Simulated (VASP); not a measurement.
Wanted: the native input for a VASP 6.6.1 run.

```yaml
Task: single point
Functional: PBEsol
Potentials_or_basis: VASP PAW PBE potentials, release 64 (In_d, Se)
Cutoff: 520 eV
k_mesh: 12 × 12 × 6
Occupations: gaussian, width 0.15 eV
Spin: no spin polarisation
Dipole_correction: no
Further_INCAR_settings: ALGO = Normal; EDIFF = 1e-06; NBANDS = 34
```

The structure of InSe2 lies in POSCAR:

```
InSe2
1.0
    3.8327851473      0.0000000000      0.0000000000
    0.0000000000      3.8327851473      0.0000000000
    0.0000000000      0.0000000000      9.3405131992
In Se
2 4
Direct
    0.0000000000      0.5000000000      0.7051148767
    0.5000000000      0.0000000000      0.2948851233
   -0.0260906876      0.5000000000      0.3455758181
    0.5000000000      0.0000000000      0.6330120822
    0.0000000000      0.0000000000      0.0000000000
    0.5000000000      0.5000000000      0.0000000000
```

This cell differs from its parent crystal: atom 3 (Se) moved by (-0.100, -0.200) A along x and z.

These files were run (other wordings do the same):

INCAR

```
PREC     = Accurate       # precision mode
ENCUT    = 520            # plane-wave cutoff, eV
EDIFF    = 1E-6           # SCF threshold, eV
ISMEAR   = 0              # smearing method
SIGMA    = 0.15           # smearing width, eV
LREAL    = False          # projectors in reciprocal space
LASPH    = True           # aspherical terms in the spheres
NELM     = 100            # most SCF steps
ALGO     = Normal         # electronic algorithm
ISIF     = 2              # what is computed and relaxed
LWAVE    = False          # write WAVECAR
LCHARG   = True           # write CHGCAR
GGA      = PS             # functional
LELF     = True           # ELF
LVHAR    = True         
NBANDS   = 34             # bands
```

KPOINTS

```
regular mesh
0
Gamma
  12 12 6
```

Potentials or basis: VASP PAW PBE potentials, release 64 (In_d, Se).

The run is started by

```bash
$ cat potpaw_PBE.64/In_d/POTCAR potpaw_PBE.64/Se/POTCAR > POTCAR
$ mpirun -np 1 vasp_std > vasp.out
```

It gave:

```yaml
Pressure: 0.4 GPa
Largest_force: 0.723 eV/Å
Band_gap_on_the_k_mesh: zero (band 25 reaches 6.33 eV, above the bottom of band 26 at 4.05 eV)
```

Caveat: the cell differs from its parent crystal (atom 3 (Se) moved by (-0.100, -0.200) A along x and z); the PAW data sets were made with another functional, which shifts forces and pressure a little; spin-orbit coupling is left out, which moves the levels of the heavy elements.

Wall time 17 min on 1 thread of Intel(R) Xeon(R) Platinum 8259CL CPU @ 2.50GHz (Skylake/Cascade Lake), on a shared host, peak memory 0.99 GiB.
